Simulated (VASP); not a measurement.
# GaP (R-3m) in VASP: single point with PBEsol

Aim: the single point of GaP with PBEsol.

Program: VASP 6.6.1. These are calculated values, not measurements. Logs are shortened: lines on timing, memory, paths and dates and some standing lists are left out, and cuts for length are marked.

## Step 1: The cell of the first run

The structure is trigonal, space group R-3m (No. 166). Conventional cell: a = 3.989 Å, b = 3.989 Å, c = 20.095 Å, α = 90.00°, β = 90.00°, γ = 120.00°. Within 3.1 Å of Ga (site symmetry 3m) lie 3 P at 2.36 Å and 1 Ga at 2.59 Å. P (site symmetry 3m) has 3 Ga at 2.36 Å and 1 P at 3.04 Å within 3.1 Å.

## Step 2: Single point, PBEsol (strained and its atoms moved)

File INCAR:

```
PREC     = Accurate       # precision mode
ENCUT    = 500            # plane-wave cutoff, eV
EDIFF    = 1E-6           # SCF threshold, eV
ISMEAR   = 0              # smearing method
SIGMA    = 0.02           # smearing width, eV
LREAL    = False          # projectors in reciprocal space
LASPH    = True           # aspherical terms in the spheres
NELM     = 120            # most SCF steps
ALGO     = Normal         # electronic algorithm
ISIF     = 2              # what is computed and relaxed
LWAVE    = False          # write WAVECAR
LCHARG   = False          # write CHGCAR
GGA      = PS             # functional
NBANDS   = 26             # bands
GGA_COMPAT= False
```

File KPOINTS:

```
regular mesh
0
Gamma
  9 9 9
```

File POSCAR:

```
GaP
1.0
    1.9947188093      1.1516514415      6.6983961086
   -1.9947188093      1.1516514415      6.6983961086
    0.0000000000     -2.3033028830      6.6983961086
Ga P
2 2
Direct
    0.4354621832      0.4354621832      0.4354621832
    0.5645378168      0.5645378168      0.5645378168
    0.0757147943      0.0757147943      0.0757147943
    0.9242852057      0.9242852057      0.9242852057
```

Potentials or basis: VASP PAW PBE potentials, release 64 (Ga_d, P).

Launch:

```console
$ cat potpaw_PBE.64/Ga_d/POTCAR potpaw_PBE.64/P/POTCAR > POTCAR
$ mpirun -np 1 vasp_std > vasp.out
```

OUTCAR:

```text
PREC = Accurate
   ENCUT = 500
   EDIFF = 1E-6
   ISMEAR = 0
   LREAL = False
   LASPH = True
   NELM = 120
   ISIF = 2
   GGA = PS

 ion  position               nearest neighbor table
   1  0.435  0.435  0.435-   3 2.36   3 2.36   3 2.36   2 2.59
   2  0.565  0.565  0.565-   4 2.36   4 2.36   4 2.36   1 2.59
   3  0.076  0.076  0.076-   1 2.36   1 2.36   1 2.36
   4  0.924  0.924  0.924-   2 2.36   2 2.36   2 2.36

  LATTYP: Found a trigonal (rhomboedric) cell.
 ALAT       =     7.0833406383
 COS(alpha) =     0.8413949152

  Lattice vectors:

 A1 = (   1.9947188093,   1.1516514415,   6.6983961086)
 A2 = (  -1.9947188093,   1.1516514415,   6.6983961086)
 A3 = (   0.0000000000,  -2.3033028830,   6.6983961086)

Analysis of symmetry for initial positions (statically):
=====================================================================
 Subroutine PRICEL returns:
 Original cell was already a primitive cell.

 Routine SETGRP: Setting up the symmetry group for a
 trigonal (rhombohedral) supercell.

 Subroutine GETGRP returns: Found 12 space group operations
 (whereof 12 operations were pure point group operations)
 out of a pool of 12 trial point group operations.

The static configuration has the point symmetry D_3d.

Analysis of symmetry for dynamics (positions and initial velocities):
=====================================================================
 Subroutine PRICEL returns:
 Original cell was already a primitive cell.

 Routine SETGRP: Setting up the symmetry group for a
 trigonal (rhombohedral) supercell.

 Subroutine GETGRP returns: Found 12 space group operations
 (whereof 12 operations were pure point group operations)
 out of a pool of 12 trial point group operations.

The dynamic configuration has the point symmetry D_3d.

 Subroutine INISYM returns: Found 12 space group operations
 (whereof 12 operations are pure point group operations),
 and found     1 'primitive' translations

----------------------------------------------------------------------------------------

                                     Primitive cell

  volume of cell :      92.3262

  direct lattice vectors                    reciprocal lattice vectors
     1.994718809  1.151651442  6.698396109     0.250661897  0.144719714  0.049763156
    -1.994718809  1.151651442  6.698396109    -0.250661897  0.144719714  0.049763156
     0.000000000 -2.303302883  6.698396109     0.000000000 -0.289439427  0.049763156

  length of vectors
     7.083340638  7.083340638  7.083340638     0.293686148  0.293686148  0.293686148

  position of ions in fractional coordinates (direct lattice)
     0.435462183  0.435462183  0.435462183
     0.564537817  0.564537817  0.564537817
     0.075714794  0.075714794  0.075714794
     0.924285206  0.924285206  0.924285206

  ion indices of the primitive-cell ions
   primitive index   ion index
                 1           1
                 2           2
                 3           3
                 4           4

----------------------------------------------------------------------------------------

 KPOINTS: regular mesh

Automatic generation of k-mesh.
 Grid dimensions read from file:
 generate k-points for:    9    9    9

 Generating k-lattice:

  Cartesian coordinates                     Fractional coordinates (reciprocal lattice)
     0.027851322  0.016079968  0.005529240     0.111111111 -0.000000000  0.000000000
    -0.027851322  0.016079968  0.005529240    -0.000000000  0.111111111  0.000000000
     0.000000000 -0.032159936  0.005529240     0.000000000  0.000000000  0.111111111

  Length of vectors
     0.032631794  0.032631794  0.032631794

  Shift w.r.t. Gamma in fractional coordinates (k-lattice)
     0.000000000  0.000000000  0.000000000

 Subroutine IBZKPT returns following result:
 ===========================================

 Found     85 irreducible k-points:

 Following reciprocal coordinates:
            Coordinates               Weight
  0.000000  0.000000  0.000000      1.000000
  0.111111 -0.000000  0.000000      6.000000
  0.222222  0.000000  0.000000      6.000000
  0.333333 -0.000000  0.000000      6.000000
  0.444444  0.000000  0.000000      6.000000
  0.111111  0.111111  0.000000      6.000000
[... 16 lines left out ...]
 -0.333333  0.333333  0.000000      6.000000
  0.444444  0.444444  0.000000      6.000000
 [... further k-points ...]
   k-points           NKPTS =     85   k-points in BZ     NKDIM =     85   number of bands    NBANDS=     26
   number of dos      NEDOS =    301   number of ions     NIONS =      4
   total plane-waves  NPLWV = 157464
   dimension x,y,z NGX =    54 NGY =   54 NGZ =   54
   dimension x,y,z NGXF=   108 NGYF=  108 NGZF=  108
   ions per type =               2   2
   NGX,Y,Z   is equivalent  to a cutoff of  12.67, 12.67, 12.67 a.u.
   NGXF,Y,Z  is equivalent  to a cutoff of  25.35, 25.35, 25.35 a.u.
 SYSTEM =  unknown system
   PREC   = accura    normal or accurate (medium, high low for compatibility)
   ISTART =      0    job   : 0-new  1-cont  2-samecut
   ICHARG =      2    charge: 1-file 2-atom 10-const
   ISPIN  =      1    spin polarized calculation?
   LNONCOLLINEAR =      F non collinear calculations
   LSORBIT =      F    spin-orbit coupling
   LASPH  =      T    aspherical Exc in radial PAW
   ENCUT  =  500.0 eV  36.75 Ry    6.06 a.u.  12.91 12.91 12.91*2*pi/ulx,y,z
   NELM   =    120;   NELMIN=  2; NELMDL= -5     # of ELM steps
   EDIFF  = 0.1E-05   stopping-criterion for ELM
   LREAL  =      F    real-space projection
[... 7 lines left out ...]
   TEBEG  =    0.0;   TEEND  =   0.0 temperature during run
   PSTRESS=    0.0 pullay stress
   NELECT =      36.0000    total number of electrons
   NUPDOWN=      -1.0000    fix difference up-down
   EMIN   =  10.00;   EMAX   =-10.00  energy-range for DOS
   EFERMI =   0.00;   METHOD = LEGACY
   ISMEAR =     0;   SIGMA  =   0.02  broadening in eV -4-tet -1-fermi 0-gaus
   EFERMI_NEDOS =   21; number of points for ismear=-14 and -15
   IALGO  =     38    algorithm
   IMIX   =      4    mixing-type and parameters
     AMIX     =   0.40;   BMIX     =  1.00
     AMIX_MAG =   1.60;   BMIX_MAG =  1.00
  volume/ion in A,a.u.               =      23.08       155.76
  Fermi-wavevector in a.u.,A,eV,Ry     =   1.196008  2.260127 19.462249  1.430435
  Thomas-Fermi vector in A             =   2.331959
   LORBIT       =      0    0 simple, 1 ext, 2 COOP (PROOUT), +10 PAW based schemes
   GGA     = PS    functional components
   LHFCALC =     F    Hartree Fock is set to
   AEXX    =    0.0000 exact exchange contribution
   IVDW    =     0    specifies the selected vdW correction
   LEPSILON=     F    determine dielectric tensor
   LRPA    =     F    only Hartree local field effects (RPA)
 non-spin polarized calculation
 Gauss-broadening in eV      SIGMA  =   0.02
  energy-cutoff  :      500.00
  volume of cell :       92.33
 maximum number of plane-waves:      2379
 NGX is ok and might be reduce to    54

 number of electron      35.9999994 magnetization

 Free energy of the ion-electron system (eV)
  ---------------------------------------------------
  ext. energy  EPLUGINS =         0.00000000
  ---------------------------------------------------
  free energy    TOTEN  =       -18.10458733 eV

  energy without entropy =      -18.10435795  energy(sigma->0) =      -18.10447264

 E-fermi :   3.8524     XC(G=0):  -9.4473

 val. band max:        3.8414630584   @ k =  -0.2222   0.1111  -0.0000
 cond. band min:       3.8546004245   @ k =  -0.4444  -0.4444   0.1111
 fundamental gap:      0.0131373661
 Fermi energy:         3.8524162695

 k-point     1 :       0.0000    0.0000    0.0000
  band No.  band energies     occupation
      1     -11.2733      2.00000
      2     -11.1199      2.00000
      3     -11.1199      2.00000
      4     -11.1167      2.00000
      5     -11.1167      2.00000
      6     -11.0691      2.00000
[... 18 lines left out ...]
     25       7.7825      0.00000
     26      10.3479      0.00000

 k-point     2 :       0.1111   -0.0000    0.0000
  band No.  band energies     occupation
      1     -11.2687      2.00000
      2     -11.1290      2.00000
      3     -11.1253      2.00000
      4     -11.1181      2.00000
      5     -11.1116      2.00000
      6     -11.0717      2.00000
[... 18 lines left out ...]
     25       8.2435      0.00000
     26      10.6798      0.00000

 k-point     3 :       0.2222    0.0000    0.0000
  band No.  band energies     occupation
      1     -11.2575      2.00000
      2     -11.1510      2.00000
      3     -11.1394      2.00000
      4     -11.1145      2.00000
      5     -11.0989      2.00000
      6     -11.0788      2.00000
[... 18 lines left out ...]
     25       9.4285      0.00000
     26      10.6001      0.00000

 k-point     4 :       0.3333   -0.0000    0.0000
  band No.  band energies     occupation
      1     -11.2453      2.00000
      2     -11.1714      2.00000
      3     -11.1539      2.00000
      4     -11.1120      2.00000
      5     -11.0870      2.00000
      6     -11.0845      2.00000
[... 18 lines left out ...]
     25      10.7824      0.00000
     26      10.9621      0.00000
[... 496 lines left out ...]
      1     -11.2255      2.00000
      2     -11.1788      2.00000
      3     -11.1695      2.00000
      4     -11.1121      2.00000
      5     -11.1021      2.00000
      6     -11.0640      2.00000
[... 18 lines left out ...]
     25      10.2455      0.00000
     26      11.3874      0.00000

 k-point    23 :      -0.3333    0.3333    0.0000
  band No.  band energies     occupation
      1     -11.2178      2.00000
      2     -11.1830      2.00000
      3     -11.1711      2.00000
      4     -11.1087      2.00000
      5     -11.1085      2.00000
      6     -11.0555      2.00000
[... 18 lines left out ...]
     25      10.3358      0.00000
     26      10.6923      0.00000

 k-point    24 :       0.4444    0.4444    0.0000
  band No.  band energies     occupation
      1     -11.2392      2.00000
      2     -11.1746      2.00000
      3     -11.1682      2.00000
      4     -11.1130      2.00000
      5     -11.0921      2.00000
      6     -11.0747      2.00000
[... 18 lines left out ...]
     25      11.3728      0.00000
     26      13.0183      0.00000

 [... further k-points ...]
[... 5 lines left out ...]
  --------------------------------------------------------------------------------------
  -------------------------------------------------------------------------------------
  Total       -3.2673314     -3.2673314     -2.1728552      0.0000000      0.0000000      0.0000000
  in kB      -56.6994649    -56.6994649    -37.7065289      0.0000000      0.0000000      0.0000000
  external PRESSURE =     -50.3684862 kB  Pullay stress =       0.0000000 kB

 VOLUME and BASIS-vectors are now :
 -----------------------------------------------------------------------------
  energy-cutoff  :      500.00
  volume of cell :       92.33
      direct lattice vectors                 reciprocal lattice vectors
     1.994718809  1.151651442  6.698396109     0.250661897  0.144719714  0.049763156
    -1.994718809  1.151651442  6.698396109    -0.250661897  0.144719714  0.049763156
     0.000000000 -2.303302883  6.698396109     0.000000000 -0.289439427  0.049763156

 POSITION                                       TOTAL-FORCE (eV/Angst)
 -----------------------------------------------------------------------------------
      0.00000      0.00000      8.75069         0.000000     -0.000000      0.420369
      0.00000      0.00000     11.34449         0.000000      0.000000     -0.420369
      0.00000      0.00000      1.52150         0.000000     -0.000000     -1.288351
      0.00000      0.00000     18.57369         0.000000     -0.000000      1.288351
 -----------------------------------------------------------------------------------
    total drift:                                0.000000     -0.000000      0.000000

  FREE ENERGIE OF THE ION-ELECTRON SYSTEM (eV)
  ---------------------------------------------------
  free  energy   TOTEN  =       -18.1045873325 eV

  energy  without entropy=      -18.1043579524  energy(sigma->0) =      -18.10447264
```

Wall time 15 min (1 thread of Intel Xeon 8259CL, shared host); peak memory 0.49 GiB.

What came out:

* Free energy: -18.1046 eV
* Pressure: -5.0 GPa
* Largest force: 1.288 eV/Å
* Band gap on the k mesh: zero (bands 18 and 19 overlap by 0.56 eV)

Forces in eV/Å, atoms in the order of the input:
```
Ga   0.000  0.000  0.420
Ga   0.000  0.000 -0.420
P    0.000  0.000 -1.288
P    0.000  0.000  1.288
```

Caveat: the cell differs from its parent crystal (strained and its atoms moved); the cell stands under tension; semilocal functionals underestimate gaps, and a narrow one can read as zero; the PAW data sets were made with another functional, which shifts forces and pressure a little.
